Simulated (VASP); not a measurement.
Input of a VASP 6.6.1 run:

File INCAR:

```
SYSTEM = PbO2
PREC     = Accurate       ! precision mode
ENCUT    = 520            ! plane-wave cutoff, eV
EDIFF    = 1E-7           ! SCF threshold, eV
ISMEAR   = -1             ! smearing method
SIGMA    = 0.02           ! smearing width, eV
LREAL    = .FALSE.        ! projectors in reciprocal space
LASPH    = .TRUE.         ! aspherical terms in the spheres
NELM     = 80             ! most SCF steps
ALGO     = Normal         ! electronic algorithm
ISIF     = 2              ! what is computed and relaxed
LWAVE    = .FALSE.        ! write WAVECAR
LCHARG   = .FALSE.        ! write CHGCAR
LDIPOL   = .TRUE.       
IDIPOL   = 3            
DIPOL    = 0.5 0.5 0.313
GGA      = PE             ! functional
NBANDS   = 20             ! bands
```

The input KPOINTS:

```
Automatic mesh
0
G
  12 12 1
  0 0 0
```

Contents of POSCAR:

```
PbO2
1.0
    3.3690068100      0.0000000000      0.0000000000
   -1.6845034050      2.9176454830      0.0000000000
    0.0000000000      0.0000000000     28.7887581544
Pb O
1 2
Direct
    0.0000000000      0.0000000000      0.3126220295
    0.3333333333      0.6666666667      0.3487509982
    0.6666666667      0.3333333333      0.2764930607
```

Potentials or basis: VASP PAW PBE potentials, release 64 (Pb_d, O).

Run with:

```sh
$ cat potpaw_PBE.64/Pb_d/POTCAR potpaw_PBE.64/O/POTCAR > POTCAR
$ mpirun -np 1 vasp_std > vasp.out
```

Task: What does it give for the band gap on the k mesh?

Result: 1.41 eV, indirect (least direct gap 1.74 eV).

Task: Estimate the largest force.

Result: 0.482 eV/Å.

Forces in eV/Å, atoms in the order of the input:
```
Pb   0.000  0.000  0.000
O    0.000  0.000  0.482
O    0.000  0.000 -0.482
```

Caveat: spin-orbit coupling is left out, which moves the levels of the heavy elements.

Cost: the PBE single point behind this (3 atoms in its input) needed 1.8 min on one MPI rank of Intel Xeon 6975P-C (Granite Rapids). The host was shared with other jobs, which can slow a run.
